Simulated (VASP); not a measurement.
# GaP in VASP: single point with PBE

Aim: the single point of GaP with PBE.

Everything below comes from runs of VASP 6.6.1. Logs are shortened: lines on timing, memory, paths and dates and some standing lists are left out, and cuts for length are marked.

### Step 1. The cell of the first run

The cell holds a sheet with vacuum, 4 atoms: a = 3.897 Å, b = 3.897 Å, c = 35.549 Å, α = 90.00°, β = 90.00°, γ = 120.00°.

### Step 2. Single point, PBE

The input, POSCAR:

```
GaP
1.0
    3.8967407939      0.0000003141      0.0000000000
   -1.9483706690      3.3746763624      0.0000000000
    0.0000000000      0.0000000000     35.5494646826
Ga P
2 2
Direct
    0.3333333333      0.6666666667      0.1954031596
    0.3333333333      0.6666666667      0.3390633976
    0.0000000000      0.0000000000      0.1845292303
    0.0000000000      0.0000000000      0.3499373269
```

The input, INCAR.step1:

```
SYSTEM = GaP
PREC = Accurate ; ENCUT = 520
EDIFF = 1E-6 ; ISMEAR = 0
SIGMA = 0.02 ; LREAL = .False.
LASPH = .True. ; NELM = 100
ALGO = Normal ; ISIF = 2
LWAVE = .False. ; LCHARG = .True.
LDIPOL = .True. ; IDIPOL = 3
DIPOL = 0.5 0.5 0.267 ; GGA = PE
NBANDS = 26
```

The input, KPOINTS.step1:

```
regular mesh
0
Gamma
  12 12 1
  0 0 0
```

The input, INCAR.step2:

```
SYSTEM = GaP
PREC = Accurate ; ENCUT = 520
EDIFF = 1E-6 ; ISMEAR = -5
SIGMA = 0.02 ; LREAL = .False.
LASPH = .True. ; NELM = 100
ALGO = Normal ; ISIF = 2
LWAVE = .False. ; LCHARG = .False.
LDIPOL = .True. ; IDIPOL = 3
DIPOL = 0.5 0.5 0.267 ; GGA = PE
LORBIT = 11 ; NBANDS = 26
NEDOS = 2001 ; ICHARG = 11
```

The input, KPOINTS.step2:

```
regular mesh
0
Gamma
  18 18 1
  0 0 0
```

Potentials or basis: VASP PAW PBE potentials, release 64 (Ga_d, P).

Command:

```bash
$ cat potpaw_PBE.64/Ga_d/POTCAR potpaw_PBE.64/P/POTCAR > POTCAR
$ cp INCAR.step1 INCAR
$ cp KPOINTS.step1 KPOINTS
$ mpirun -np 1 vasp_std > vasp.out
$ cp INCAR.step2 INCAR
$ cp KPOINTS.step2 KPOINTS
$ mpirun -np 1 vasp_std > vasp.out
```

OUTCAR:

```text
SYSTEM = GaP
   PREC = Accurate
   ENCUT = 520
   EDIFF = 1E-6
   ISMEAR = -5
   LREAL = .False.
   LASPH = .True.
   NELM = 100
   ISIF = 2
   GGA = PE
   LORBIT = 11
   ICHARG = 11

 ion  position               nearest neighbor table
   1  0.333  0.667  0.195-   3 2.28   3 2.28   3 2.28
   2  0.333  0.667  0.339-   4 2.28   4 2.28   4 2.28
   3  0.000  0.000  0.185-   1 2.28   1 2.28   1 2.28
   4  0.000  0.000  0.350-   2 2.28   2 2.28   2 2.28

  LATTYP: Found a hexagonal cell.
 ALAT       =     3.8967407939
 C/A-ratio  =     9.1228712821

  Lattice vectors:

 A1 = (   3.8967407939,   0.0000003141,   0.0000000000)
 A2 = (  -1.9483706690,   3.3746763624,   0.0000000000)
 A3 = (   0.0000000000,   0.0000000000,  35.5494646826)

Analysis of symmetry for initial positions (statically):
=====================================================================
 Subroutine PRICEL returns:
 Original cell was already a primitive cell.

 Routine SETGRP: Setting up the symmetry group for a
 hexagonal supercell.

 Subroutine GETGRP returns: Found 12 space group operations
 (whereof  6 operations were pure point group operations)
 out of a pool of 24 trial point group operations.

The static configuration has the point symmetry C_3v.
 The point group associated with its full space group is D_3h.

Analysis of symmetry for dynamics (positions and initial velocities):
=====================================================================
 Subroutine PRICEL returns:
 Original cell was already a primitive cell.

 Routine SETGRP: Setting up the symmetry group for a
 hexagonal supercell.

 Subroutine GETGRP returns: Found 12 space group operations
 (whereof  6 operations were pure point group operations)
 out of a pool of 24 trial point group operations.

The dynamic configuration has the point symmetry C_3v.
 The point group associated with its full space group is D_3h.

 Subroutine INISYM returns: Found 12 space group operations
 (whereof  6 operations are pure point group operations),
 and found     1 'primitive' translations

----------------------------------------------------------------------------------------

                                     Primitive cell

  volume of cell :     467.4840

  direct lattice vectors                    reciprocal lattice vectors
     3.896740794  0.000000314  0.000000000     0.256624704  0.148162370  0.000000000
    -1.948370669  3.374676362  0.000000000    -0.000000024  0.296324698  0.000000000
     0.000000000  0.000000000 35.549464683     0.000000000  0.000000000  0.028129819

  length of vectors
     3.896740794  3.896740794 35.549464683     0.296324698  0.296324698  0.028129819

  position of ions in fractional coordinates (direct lattice)
     0.333333333  0.666666667  0.195403160
     0.333333333  0.666666667  0.339063398
     0.000000000  0.000000000  0.184529230
     0.000000000  0.000000000  0.349937327

  ion indices of the primitive-cell ions
   primitive index   ion index
                 1           1
                 2           2
                 3           3
                 4           4

----------------------------------------------------------------------------------------

 KPOINTS: regular mesh

Automatic generation of k-mesh.
 Grid dimensions read from file:
 generate k-points for:   18   18    1

 Generating k-lattice:

  Cartesian coordinates                     Fractional coordinates (reciprocal lattice)
     0.014256928  0.008231243  0.000000000     0.055555556  0.000000000  0.000000000
    -0.000000001  0.016462483  0.000000000    -0.000000000  0.055555556  0.000000000
     0.000000000  0.000000000  0.028129819     0.000000000  0.000000000  1.000000000

  Length of vectors
     0.016462483  0.016462483  0.028129819

  Shift w.r.t. Gamma in fractional coordinates (k-lattice)
     0.000000000  0.000000000  0.000000000

 TETIRR: Found    169 inequivalent tetrahedra from     1944

 Subroutine IBZKPT returns following result:
 ===========================================

 Found     37 irreducible k-points:

 Following reciprocal coordinates:
            Coordinates               Weight
  0.000000  0.000000  0.000000      1.000000
  0.055556  0.000000  0.000000      6.000000
  0.111111  0.000000  0.000000      6.000000
  0.166667  0.000000  0.000000      6.000000
  0.222222  0.000000  0.000000      6.000000
  0.277778  0.000000  0.000000      6.000000
[... 16 lines left out ...]
  0.333333  0.111111  0.000000     12.000000
  0.388889  0.111111  0.000000     12.000000
 [... further k-points ...]
   k-points           NKPTS =     37   k-points in BZ     NKDIM =     37   number of bands    NBANDS=     26
   number of dos      NEDOS =   2001   number of ions     NIONS =      4
   total plane-waves  NPLWV = 243000
   dimension x,y,z NGX =    30 NGY =   30 NGZ =  270
   dimension x,y,z NGXF=    60 NGYF=   60 NGZF=  540
   ions per type =               2   2
   NGX,Y,Z   is equivalent  to a cutoff of  12.80, 12.80, 12.63 a.u.
   NGXF,Y,Z  is equivalent  to a cutoff of  25.60, 25.60, 25.25 a.u.
 SYSTEM =  GaP
   PREC   = accura    normal or accurate (medium, high low for compatibility)
   ISTART =      0    job   : 0-new  1-cont  2-samecut
   ICHARG =     11    charge: 1-file 2-atom 10-const
   ISPIN  =      1    spin polarized calculation?
   LNONCOLLINEAR =      F non collinear calculations
   LSORBIT =      F    spin-orbit coupling
   LASPH  =      T    aspherical Exc in radial PAW
   ENCUT  =  520.0 eV  38.22 Ry    6.18 a.u.   7.25  7.25 66.10*2*pi/ulx,y,z
   NELM   =    100;   NELMIN=  2; NELMDL=  0     # of ELM steps
   EDIFF  = 0.1E-05   stopping-criterion for ELM
   LREAL  =      F    real-space projection
   EDIFFG = 0.1E-04   stopping-criterion for IOM
   NSW    =      0    number of steps for IOM
   IBRION =     -1    ionic relax: 0-MD 1-quasi-New 2-CG
   NFREE  =      0    steps in history (QN), initial steepest desc. (CG)
   ISIF   =      2    stress and relaxation
   ISYM   =      2    0-nonsym 1-usesym 2-fastsym
   POTIM  = 0.5000    time-step for ionic-motion
   TEBEG  =    0.0;   TEEND  =   0.0 temperature during run
   PSTRESS=    0.0 pullay stress
   NELECT =      36.0000    total number of electrons
   NUPDOWN=      -1.0000    fix difference up-down
   EMIN   =  10.00;   EMAX   =-10.00  energy-range for DOS
   EFERMI =   0.00;   METHOD = LEGACY
   ISMEAR =    -5;   SIGMA  =   0.02  broadening in eV -4-tet -1-fermi 0-gaus
   EFERMI_NEDOS =   21; number of points for ismear=-14 and -15
   IALGO  =     38    algorithm
   IMIX   =      4    mixing-type and parameters
     AMIX     =   0.40;   BMIX     =  1.00
     AMIX_MAG =   1.60;   BMIX_MAG =  1.00
  volume/ion in A,a.u.               =     116.87       788.68
  Fermi-wavevector in a.u.,A,eV,Ry     =   0.696498  1.316191  6.600321  0.485110
  Thomas-Fermi vector in A             =   1.779565
   LORBIT       =     11    0 simple, 1 ext, 2 COOP (PROOUT), +10 PAW based schemes
   GGA     = PE    functional components
   LHFCALC =     F    Hartree Fock is set to
   AEXX    =    0.0000 exact exchange contribution
   IVDW    =     0    specifies the selected vdW correction
   LEPSILON=     F    determine dielectric tensor
   LRPA    =     F    only Hartree local field effects (RPA)
 non-spin polarized calculation
 Fermi weights with tetrahedron method with Bloechl corrections
  energy-cutoff  :      520.00
  volume of cell :      467.48
 maximum number of plane-waves:     12667
 NGX is ok and might be reduce to    30

 number of electron      36.0000017 magnetization

 dipolmoment           0.000000      0.000000      0.000356 electrons x Angstroem

 Free energy of the ion-electron system (eV)
  ---------------------------------------------------
  ext. energy  EPLUGINS =         0.00000000
  ---------------------------------------------------
  free energy    TOTEN  =       -16.52793003 eV

  energy without entropy =      -16.52793003  energy(sigma->0) =      -16.52793003

 E-fermi :  -3.8940     XC(G=0):  -2.2879

 val. band max:       -3.9051658277   @ k =   0.3333   0.3333   0.0000
 cond. band min:      -2.3192861189   @ k =   0.0000   0.0000   0.0000
 fundamental gap:      1.5858797088
 Fermi energy:        -3.8940328239

 k-point     1 :       0.0000    0.0000    0.0000
  band No.  band energies     occupation
      1     -18.4862      2.00000
      2     -18.4839      2.00000
      3     -18.3547      2.00000
      4     -18.3547      2.00000
      5     -18.3524      2.00000
      6     -18.3524      2.00000
[... 18 lines left out ...]
     25       0.9619      0.00000
     26       1.4748      0.00000

 k-point     2 :       0.0556    0.0000    0.0000
  band No.  band energies     occupation
      1     -18.4845      2.00000
      2     -18.4822      2.00000
      3     -18.3556      2.00000
      4     -18.3537      2.00000
      5     -18.3533      2.00000
      6     -18.3514      2.00000
[... 18 lines left out ...]
     25       1.0364      0.00000
     26       1.4820      0.00000

 k-point     3 :       0.1111    0.0000    0.0000
  band No.  band energies     occupation
      1     -18.4797      2.00000
      2     -18.4774      2.00000
      3     -18.3581      2.00000
      4     -18.3559      2.00000
      5     -18.3509      2.00000
      6     -18.3487      2.00000
[... 572 lines left out ...]
 k-point    23 :       0.3333    0.1111    0.0000
  band No.  band energies     occupation
      1     -18.4467      2.00000
      2     -18.4444      2.00000
      3     -18.3732      2.00000
      4     -18.3709      2.00000
      5     -18.3372      2.00000
      6     -18.3349      2.00000
[... 18 lines left out ...]
     25       2.9919      0.00000
     26       3.8250      0.00000

 k-point    24 :       0.3889    0.1111    0.0000
  band No.  band energies     occupation
      1     -18.4451      2.00000
      2     -18.4428      2.00000
      3     -18.3732      2.00000
      4     -18.3709      2.00000
      5     -18.3368      2.00000
      6     -18.3345      2.00000
[... 18 lines left out ...]
     25       3.3108      0.00000
     26       3.8235      0.00000

 [... further k-points ...]

------------------------ aborting loop because EDIFF is reached ----------------------------------------

 vacuum level on the upper side and lower side of the slab       (xc-potential included)        -0.004        -0.009

  FORCE on cell =-STRESS in cart. coord.  units (eV):
  Direction    XX          YY          ZZ          XY          YZ          ZX
  --------------------------------------------------------------------------------------
  -------------------------------------------------------------------------------------
  Total       -0.1306854     -0.1306854     -0.0751305      0.0000000      0.0000000      0.0000000
  in kB       -0.4478895     -0.4478895     -0.2574899      0.0000000      0.0000000      0.0000000
  external PRESSURE =      -0.3844229 kB  Pullay stress =       0.0000000 kB

 VOLUME and BASIS-vectors are now :
 -----------------------------------------------------------------------------
  energy-cutoff  :      520.00
  volume of cell :      467.48
      direct lattice vectors                 reciprocal lattice vectors
     3.896740794  0.000000314  0.000000000     0.256624704  0.148162370  0.000000000
    -1.948370669  3.374676362  0.000000000    -0.000000024  0.296324698  0.000000000
     0.000000000  0.000000000 35.549464683     0.000000000  0.000000000  0.028129819

 POSITION                                       TOTAL-FORCE (eV/Angst)
 -----------------------------------------------------------------------------------
     -0.00000      2.24978      6.94648         0.000000      0.000000      0.003845
     -0.00000      2.24978     12.05352         0.000000     -0.000000     -0.003845
      0.00000      0.00000      6.55992        -0.000000     -0.000000     -0.003867
      0.00000      0.00000     12.44008        -0.000000     -0.000000      0.003867
 -----------------------------------------------------------------------------------
    total drift:                                0.012543     -0.007242      0.093858

  FREE ENERGIE OF THE ION-ELECTRON SYSTEM (eV)
  ---------------------------------------------------
  free  energy   TOTEN  =       -16.5279300296 eV

  energy  without entropy=      -16.5279300296  energy(sigma->0) =      -16.52793003

 vacuum level on the upper side and lower side of the slab         1.782         1.778

 total charge

# of ion       s       p       d       tot
------------------------------------------
    1        0.905   0.787   9.994  11.686
    2        0.905   0.787   9.994  11.686
    3        1.029   1.499   0.000   2.528
    4        1.029   1.499   0.000   2.528
--------------------------------------------------
tot          3.869   4.572  19.988  28.429
```

Wall time 12 min (1 thread of Intel Xeon Platinum 8259CL at 2.50GHz (Skylake/Cascade Lake), shared host); peak memory 0.73 GiB.

What came out:

```yaml
Valence_electrons_inside_the_program's_atomic_spheres: Ga 11.69; P 2.53
```
